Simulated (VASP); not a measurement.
# Al16Se in VASP: relaxation of the atoms with PBE+D3(BJ)

Aim: the relaxation of the atoms of Al16Se with PBE+D3(BJ).

Program: VASP 6.6.1. These are calculated values, not measurements. Logs are shortened: lines on timing, memory, paths and dates and some standing lists are left out, and cuts for length are marked.

### Step 1. The cell of the first run

The cell holds a slab with vacuum, 17 atoms: a = 5.632 Å, b = 5.632 Å, c = 25.898 Å, α = 90.00°, β = 90.00°, γ = 120.00°.

### Step 2. Relaxation of the atoms, PBE+D3(BJ)

INCAR reads:

```
ALGO = Fast ; DIPOL = 0.5 0.5 0.473
EDIFF = 1E-7 ; EDIFFG = -0.02
ENCUT = 520 ; GGA = PE
IBRION = 2 ; IDIPOL = 3
ISIF = 2 ; ISMEAR = 0
IVDW = 12 ; LASPH = True
LCHARG = False ; LDIPOL = True
LREAL = Auto ; LWAVE = False
NELM = 100 ; NSW = 45
PREC = Accurate ; SIGMA = 0.1
```

KPOINTS reads:

```
k-points
0
Gamma
  6 6 1
```

POSCAR reads:

```
Al16Se
1.0
    5.6324246428      0.0000000000      0.0000000000
   -2.8162123214      4.8778228256      0.0000000000
    0.0000000000      0.0000000000     25.8982831948
Al Se
16 1
Selective dynamics
Direct
    0.3333333333      0.1666666667      0.3282070836  F F F
    0.3333333333      0.6666666667      0.3282070836  F F F
    0.8333333333      0.1666666667      0.3282070836  F F F
    0.8333333333      0.6666666667      0.3282070836  F F F
    0.6666666667      0.3333333333      0.4169939625  F F F
    0.6666666667      0.8333333333      0.4169939625  F F F
    0.1666666667      0.3333333333      0.4169939625  F F F
    0.1666666667      0.8333333333      0.4169939625  F F F
    0.0000000000      0.5000000000      0.5052662672  F F F
    0.0000000000      0.0000000000      0.5052662672  F F F
    0.5000000000      0.5000000000      0.5052662672  F F F
    0.5000000000      0.0000000000      0.5052662672  F F F
    0.3333333333      0.6666666667      0.5952215369  F F F
    0.3333333333      0.1666666667      0.5952215369  F F F
    0.8333333333      0.6666666667      0.5952215369  F F F
    0.8333333333      0.1666666667      0.5952215369  F F F
    0.5000000000      1.0000000000      0.6639519615  F F T
```

Potentials or basis: VASP PAW PBE potentials, release 64 (Al, Se).

The run is started by

```
> cat potpaw_PBE.64/Al/POTCAR potpaw_PBE.64/Se/POTCAR > POTCAR
> mpirun -np 1 vasp_std > vasp.out
```

OUTCAR:

```text
EDIFF = 1E-7
   EDIFFG = -0.02
   ENCUT = 520
   GGA = PE
   IBRION = 2
   ISIF = 2
   ISMEAR = 0
   IVDW = 12
   LASPH = True
   LREAL = Auto
   NELM = 100
   NSW = 45
   PREC = Accurate
 IVDW          = 12

 ion  position               nearest neighbor table
   1  0.333  0.167  0.328-   3 2.82   3 2.82   4 2.82   2 2.82   2 2.82   4 2.82   7 2.82   5 2.82
                             8 2.82
   2  0.333  0.667  0.328-   4 2.82   4 2.82   1 2.82   1 2.82   3 2.82   3 2.82   8 2.82   6 2.82
                             7 2.82
   3  0.833  0.167  0.328-   1 2.82   1 2.82   4 2.82   4 2.82   2 2.82   2 2.82   5 2.82   7 2.82
                             6 2.82
   4  0.833  0.667  0.328-   2 2.82   2 2.82   3 2.82   3 2.82   1 2.82   1 2.82   6 2.82   8 2.82
                             5 2.82
   5  0.667  0.333  0.417-   9 2.81  12 2.81  11 2.81   7 2.82   7 2.82   6 2.82   6 2.82   8 2.82
                             8 2.82   3 2.82   1 2.82   4 2.82
   6  0.667  0.833  0.417-  10 2.81  11 2.81  12 2.81   8 2.82   8 2.82   7 2.82   5 2.82   5 2.82
                             7 2.82   4 2.82   2 2.82   3 2.82
   7  0.167  0.333  0.417-  11 2.81  10 2.81   9 2.81   5 2.82   5 2.82   6 2.82   8 2.82   8 2.82
                             6 2.82   1 2.82   3 2.82   2 2.82
   8  0.167  0.833  0.417-  12 2.81   9 2.81  10 2.81   6 2.82   6 2.82   5 2.82   7 2.82   7 2.82
                             5 2.82   2 2.82   4 2.82   1 2.82
   9  0.000  0.500  0.505-   5 2.81   8 2.81   7 2.81  11 2.82  11 2.82  12 2.82  10 2.82  10 2.82
                            12 2.82  13 2.84  16 2.84  15 2.84
  10  0.000  0.000  0.505-   6 2.81   7 2.81   8 2.81  12 2.82  12 2.82   9 2.82   9 2.82  11 2.82
                            11 2.82  14 2.84  15 2.84  16 2.84
  11  0.500  0.500  0.505-   7 2.81   6 2.81   5 2.81   9 2.82   9 2.82  12 2.82  12 2.82  10 2.82
                            10 2.82  15 2.84  14 2.84  13 2.84
  12  0.500  0.000  0.505-   8 2.81   5 2.81   6 2.81  10 2.82  10 2.82  11 2.82  11 2.82   9 2.82
                             9 2.82  16 2.84  13 2.84  14 2.84
  13  0.333  0.667  0.595-  17 2.41  15 2.82  15 2.82  14 2.82  14 2.82  16 2.82  16 2.82   9 2.84
                            12 2.84  11 2.84
  14  0.333  0.167  0.595-  17 2.41  16 2.82  16 2.82  15 2.82  13 2.82  13 2.82  15 2.82  10 2.84
                            11 2.84  12 2.84
  15  0.833  0.667  0.595-  13 2.82  13 2.82  16 2.82  16 2.82  14 2.82  14 2.82  11 2.84  10 2.84
                             9 2.84
  16  0.833  0.167  0.595-  17 2.41  14 2.82  14 2.82  13 2.82  15 2.82  15 2.82  13 2.82  12 2.84
                             9 2.84  10 2.84
  17  0.500  0.000  0.664-  16 2.41  13 2.41  14 2.41

  LATTYP: Found a hexagonal cell.
 ALAT       =     5.6324246428
 C/A-ratio  =     4.5980700741

  Lattice vectors:

 A1 = (   5.6324246428,   0.0000000000,   0.0000000000)
 A2 = (  -2.8162123214,   4.8778228256,   0.0000000000)
 A3 = (   0.0000000000,   0.0000000000,  25.8982831948)

Analysis of symmetry for initial positions (statically):
=====================================================================
 Subroutine PRICEL returns:
 Original cell was already a primitive cell.

 Routine SETGRP: Setting up the symmetry group for a
 hexagonal supercell.

 Subroutine GETGRP returns: Found  6 space group operations
 (whereof  2 operations were pure point group operations)
 out of a pool of 24 trial point group operations.

The static configuration has the point symmetry C_1h.
 The point group associated with its full space group is C_3v.

Analysis of symmetry for dynamics (positions and initial velocities):
=====================================================================
 Subroutine PRICEL returns:
 Original cell was already a primitive cell.

 Routine SETGRP: Setting up the symmetry group for a
 hexagonal supercell.

 Subroutine GETGRP returns: Found  6 space group operations
 (whereof  2 operations were pure point group operations)
 out of a pool of 24 trial point group operations.

The dynamic configuration has the point symmetry C_1h.
 The point group associated with its full space group is C_3v.

Analysis of constrained symmetry for selective dynamics:
=====================================================================
 Subroutine PRICEL returns:
 Original cell was already a primitive cell.

 Routine SETGRP: Setting up the symmetry group for a
 hexagonal supercell.

 Subroutine GETGRP returns: Found  6 space group operations
 (whereof  2 operations were pure point group operations)
 out of a pool of 24 trial point group operations.

The constrained configuration has the point symmetry C_1h.
 The point group associated with its full space group is C_3v.

 Subroutine INISYM returns: Found  6 space group operations
 (whereof  2 operations are pure point group operations),
 and found     1 'primitive' translations

----------------------------------------------------------------------------------------

                                     Primitive cell

  volume of cell :     711.5286

  direct lattice vectors                    reciprocal lattice vectors
     5.632424643  0.000000000  0.000000000     0.177543432  0.102504748  0.000000000
    -2.816212321  4.877822826  0.000000000     0.000000000  0.205009496  0.000000000
     0.000000000  0.000000000 25.898283195     0.000000000  0.000000000  0.038612598

  length of vectors
     5.632424643  5.632424643 25.898283195     0.205009496  0.205009496  0.038612598

  position of ions in fractional coordinates (direct lattice)
     0.333333333  0.166666667  0.328207084
     0.333333333  0.666666667  0.328207084
     0.833333333  0.166666667  0.328207084
     0.833333333  0.666666667  0.328207084
     0.666666667  0.333333333  0.416993963
     0.666666667  0.833333333  0.416993963
[... 9 lines left out ...]
     0.833333333  0.166666667  0.595221537
     0.500000000  0.000000000  0.663951961

  ion indices of the primitive-cell ions
   primitive index   ion index
                 1           1
                 2           2
                 3           3
                 4           4
                 5           5
                 6           6
[... 9 lines left out ...]
                16          16
                17          17

----------------------------------------------------------------------------------------

 KPOINTS: k-points

Automatic generation of k-mesh.
 Grid dimensions read from file:
 generate k-points for:    6    6    1

 Generating k-lattice:

  Cartesian coordinates                     Fractional coordinates (reciprocal lattice)
     0.029590572  0.017084125  0.000000000     0.166666667  0.000000000  0.000000000
     0.000000000  0.034168249  0.000000000     0.000000000  0.166666667  0.000000000
     0.000000000  0.000000000  0.038612598     0.000000000  0.000000000  1.000000000

  Length of vectors
     0.034168249  0.034168249  0.038612598

  Shift w.r.t. Gamma in fractional coordinates (k-lattice)
     0.000000000  0.000000000  0.000000000

 Subroutine IBZKPT returns following result:
 ===========================================

 Found      7 irreducible k-points:

 Following reciprocal coordinates:
            Coordinates               Weight
  0.000000  0.000000  0.000000      1.000000
  0.166667  0.000000  0.000000      6.000000
  0.333333  0.000000  0.000000      6.000000
  0.500000  0.000000  0.000000      3.000000
  0.166667  0.166667  0.000000      6.000000
  0.333333  0.166667  0.000000     12.000000
  0.333333  0.333333  0.000000      2.000000
   k-points           NKPTS =      7   k-points in BZ     NKDIM =      7   number of bands    NBANDS=     36
   number of dos      NEDOS =    301   number of ions     NIONS =     17
   total plane-waves  NPLWV = 345744
   dimension x,y,z NGX =    42 NGY =   42 NGZ =  196
   dimension x,y,z NGXF=    84 NGYF=   84 NGZF=  392
   ions per type =              16   1
   NGX,Y,Z   is equivalent  to a cutoff of  12.40, 12.40, 12.58 a.u.
   NGXF,Y,Z  is equivalent  to a cutoff of  24.79, 24.79, 25.16 a.u.
 SYSTEM =  unknown system
   PREC   = accura    normal or accurate (medium, high low for compatibility)
   ISTART =      0    job   : 0-new  1-cont  2-samecut
   ICHARG =      2    charge: 1-file 2-atom 10-const
   ISPIN  =      1    spin polarized calculation?
   LNONCOLLINEAR =      F non collinear calculations
   LSORBIT =      F    spin-orbit coupling
   LASPH  =      T    aspherical Exc in radial PAW
   ENCUT  =  520.0 eV  38.22 Ry    6.18 a.u.  10.47 10.47 48.15*2*pi/ulx,y,z
   NELM   =    100;   NELMIN=  2; NELMDL= -5     # of ELM steps
   EDIFF  = 0.1E-06   stopping-criterion for ELM
   LREAL  =      T    real-space projection
   EDIFFG = -.2E-01   stopping-criterion for IOM
   NSW    =     45    number of steps for IOM
   IBRION =      2    ionic relax: 0-MD 1-quasi-New 2-CG
   NFREE  =      1    steps in history (QN), initial steepest desc. (CG)
   ISIF   =      2    stress and relaxation
   ISYM   =      2    0-nonsym 1-usesym 2-fastsym
   POTIM  = 0.5000    time-step for ionic-motion
   TEBEG  =    0.0;   TEEND  =   0.0 temperature during run
   PSTRESS=    0.0 pullay stress
   NELECT =      54.0000    total number of electrons
   NUPDOWN=      -1.0000    fix difference up-down
   EMIN   =  10.00;   EMAX   =-10.00  energy-range for DOS
   EFERMI =   0.00;   METHOD = LEGACY
   ISMEAR =     0;   SIGMA  =   0.10  broadening in eV -4-tet -1-fermi 0-gaus
   EFERMI_NEDOS =   21; number of points for ismear=-14 and -15
   IALGO  =     68    algorithm
   IMIX   =      4    mixing-type and parameters
     AMIX     =   0.40;   BMIX     =  1.00
     AMIX_MAG =   1.60;   BMIX_MAG =  1.00
  volume/ion in A,a.u.               =      41.85       282.45
  Fermi-wavevector in a.u.,A,eV,Ry     =   0.693120  1.309807  6.536453  0.480416
  Thomas-Fermi vector in A             =   1.775245
   LORBIT       =      0    0 simple, 1 ext, 2 COOP (PROOUT), +10 PAW based schemes
   GGA     = PE    functional components
   LHFCALC =     F    Hartree Fock is set to
   AEXX    =    0.0000 exact exchange contribution
   IVDW    =    12    specifies the selected vdW correction
   LEPSILON=     F    determine dielectric tensor
   LRPA    =     F    only Hartree local field effects (RPA)
 conjugate gradient relaxation of ions
 non-spin polarized calculation
 RMM-DIIS sequential band-by-band and
 Gauss-broadening in eV      SIGMA  =   0.10
  energy-cutoff  :      520.00
  volume of cell :      711.53
 maximum number of plane-waves:     19273
 NGX is ok and might be reduce to    42

 dipolmoment           0.000000      0.000000     -0.001798 electrons x Angstroem

--------------------------------------- Ionic step        1  -------------------------------------------

 number of electron      54.0000001 magnetization

 Free energy of the ion-electron system (eV)
  ---------------------------------------------------
  ext. energy  EPLUGINS =         0.00000000
  ---------------------------------------------------
  free energy    TOTEN  =       -61.66539046 eV

  energy without entropy =      -61.62513354  energy(sigma->0) =      -61.64526200

------------------------ aborting loop because EDIFF is reached ----------------------------------------

 Edisp (eV)   -4.60835

 E8    (eV) :    -2.1195
[... 156 lines left out ...]
--------------------------------------- Ionic step        4  -------------------------------------------

 number of electron      54.0000001 magnetization

 dipolmoment           0.000000      0.000000      0.078831 electrons x Angstroem

 Free energy of the ion-electron system (eV)
  ---------------------------------------------------
  ext. energy  EPLUGINS =         0.00000000
  ---------------------------------------------------
  free energy    TOTEN  =       -61.78818021 eV

  energy without entropy =      -61.74604332  energy(sigma->0) =      -61.76711176

 E-fermi :   0.5916     XC(G=0):  -4.7159

 val. band max:        0.5161642121   @ k =   0.3333   0.1667   0.0000
 cond. band min:       0.6076447485   @ k =   0.1667   0.1667   0.0000
 fundamental gap:      0.0914805364
 Fermi energy:         0.5915591059

 k-point     1 :       0.0000    0.0000    0.0000
  band No.  band energies     occupation
      1     -12.8736      2.00000
      2     -10.4297      2.00000
      3      -9.2992      2.00000
      4      -7.6222      2.00000
      5      -5.3776      2.00000
      6      -4.5041      2.00000
[... 262 lines left out ...]
     35       3.3208      0.00000
     36       3.3418      0.00000

------------------------ aborting loop because EDIFF is reached ----------------------------------------

 vacuum level on the upper side and lower side of the slab       (xc-potential included)         0.140        -0.367

 Edisp (eV)   -4.59043

 E8    (eV) :    -2.1110

  FORCE on cell =-STRESS in cart. coord.  units (eV):
  Direction    XX          YY          ZZ          XY          YZ          ZX
  --------------------------------------------------------------------------------------
  -------------------------------------------------------------------------------------
  Total      -2.06552    -2.06552     0.28273    -0.00000     0.00000     0.00000
  in kB      -4.65101    -4.65101     0.63664    -0.00000     0.00000     0.00000
  external pressure =       -2.89 kB  Pullay stress =        0.00 kB
[... 32 lines left out ...]
  FREE ENERGIE OF THE ION-ELECTRON SYSTEM (eV)
  ---------------------------------------------------
  free  energy   TOTEN  =       -66.3786133462 eV

  energy  without entropy=      -66.3364764579  energy(sigma->0) =      -66.35754490

 reached required accuracy - stopping structural energy minimisation

 vacuum level on the upper side and lower side of the slab         5.015         4.495
```

Wall time 32 min (1 thread of Oxide Virtual Turin-like, shared host); peak memory 0.79 GiB.

Results:

- Free energy: -66.3786 eV
- Energy gained by relaxing: 6.2 meV/atom
- Ionic steps: 4
- Band gap on the k mesh: zero (bands 27 and 28 overlap by 0.75 eV)
- Dispersion energy per atom: -0.270 eV

Step by step:
```csv
step,energy change (eV),largest force on free atoms (eV/Å),pressure (GPa)
1,0.0000,1.5768,0.10
2,-0.0839,0.6500,-0.12
3,-0.1047,0.0546,-0.28
4,-0.1049,0.0014,-0.29
```

Final structure:
```
Al Se
1.0
     5.63242    0.00000    0.00000
    -2.81621    4.87782    0.00000
     0.00000    0.00000   25.89828
Al Se
16 1
Direct
  0.33333 0.16667 0.32821
  0.33333 0.66667 0.32821
  0.83333 0.16667 0.32821
  0.83333 0.66667 0.32821
  0.66667 0.33333 0.41699
  0.66667 0.83333 0.41699
  0.16667 0.33333 0.41699
  0.16667 0.83333 0.41699
  0.00000 0.50000 0.50527
  0.00000 0.00000 0.50527
  0.50000 0.50000 0.50527
  0.50000 0.00000 0.50527
  0.33333 0.66667 0.59522
  0.33333 0.16667 0.59522
  0.83333 0.66667 0.59522
  0.83333 0.16667 0.59522
  0.50000 0.00000 0.66947
```

The gap in the log of VASP goes by the Fermi energy; the results here count the filled bands.